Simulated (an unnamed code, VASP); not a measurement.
**Two plane-wave programs on Mg3Zn2O**

File INCAR:

```
PREC = Accurate ; ENCUT = 600
EDIFF = 1E-6 ; ISMEAR = 0
SIGMA = 0.1 ; LREAL = F
LASPH = T ; NELM = 80
ALGO = Normal ; ISIF = 3
LWAVE = F ; LCHARG = F
GGA = PE ; IBRION = 2
NSW = 90 ; EDIFFG = -0.04
```

File KPOINTS:

```
regular mesh
0
Gamma
  6 6 6
```

File POSCAR:

```
Mg3Zn2O
1.0
    5.5527431900      0.0000000000      0.0000000000
   -2.7763716000      4.8088166700      0.0000000000
    0.0000000000      0.0000000000      3.1775222800
Mg Zn O
3 2 1
Direct
    0.5000000000      0.0000000000      0.5000000000
    0.5000000000      0.5000000000      0.5000000000
    0.0000000000      0.5000000000      0.5000000000
    0.3333333300      0.6666666700      0.0000000000
    0.6666666700      0.3333333300      0.0000000000
    0.0000000000      0.0000000000      0.0000000000
```

Input for the unnamed code:

```yaml
crystal:
  lattice:
    - [5.55274319, 0.0, 0.0]
    - [-2.7763716, 4.80881667, 0.0]
    - [0.0, 0.0, 3.17752228]
  atoms:
    - { symbol: Mg, position: [0.5, 0.0, 0.5] }
    - { symbol: Mg, position: [0.5, 0.5, 0.5] }
    - { symbol: Mg, position: [0.0, 0.5, 0.5] }
    - { symbol: Zn, position: [0.33333333, 0.66666667, 0.0] }
    - { symbol: Zn, position: [0.66666667, 0.33333333, 0.0] }
    - { symbol: O, position: [0.0, 0.0, 0.0] }
basis:
  ecutwfc: 420
kpoints:
  mp_grid: { grid: [6, 6, 6] }
hamiltonian:
  xc: pbe
scf:
  occupations: { method: gaussian, width: 0.1 }
  lower_state_search: "off"
output:
  forces: true
  stress: true
  eigenvalues: true
relax:
  adjacent_minimum: "off"
  f_tol: 0.04
  max_steps: 70
  cell: { stress_tol: 0.4 }
```

Change from the starting cell: species swapped into the SmB2Rh3 type (P6/mmm, No. 191).

Alike in both runs: task relaxation of cell and atoms; functional PBE; k mesh 6 × 6 × 6; occupations gaussian, width 0.1 eV; no spin polarisation.

```csv
,VASP,unnamed code
version,VASP 6.6.1,unnamed code
potentials or method,"VASP PAW PBE potentials, release 64 (Mg, Zn, O), cutoff 600 eV","scalar-relativistic, plane waves, PAW"
valence electrons in the cell,36,60
```

The unnamed code gave:

* gap on the k mesh at the Fermi level, each at its own relaxed structure (eV): none
* relaxed volume (Å³/atom): 20.59
* relaxed cell length with the largest relative difference (Å): 4.351

Estimate VASP's values.

gap on the k mesh at the Fermi level, each at its own relaxed structure (eV): none; relaxed volume (Å³/atom): 20.35; relaxed cell length with the largest relative difference (Å): 4.285.

A gap of «none» marks a metal or a gap that the smearing closes. VASP's potentials hold 36 valence electrons a cell and the unnamed code's 60, so a difference there can come from the potentials and not from the codes.

Noted on VASP's run: the volume moved by over 15 %.

Time and hardware:

|  | unnamed code | VASP |
| --- | --- | --- |
| wall time | 192 s | not given |
| run on | 1 thread | 1 core |
| processor | Intel Xeon at 2.5 GHz (Skylake/Cascade Lake) | Intel Xeon 6975P-C (Granite Rapids) |
| launch command | `dft run input.yaml --threads 1 --pin off --max-ram 2560MiB --backend cpu --events-out ev --progress --plain --runs-dir out` | `mpirun -np 1 vasp_std > vasp.out` |

Each run was timed once on a host shared with other jobs, which can slow it. The unnamed code's time covers its whole relaxation, of 14 steps. The unnamed code was a development build. These times show the scale of the cost.
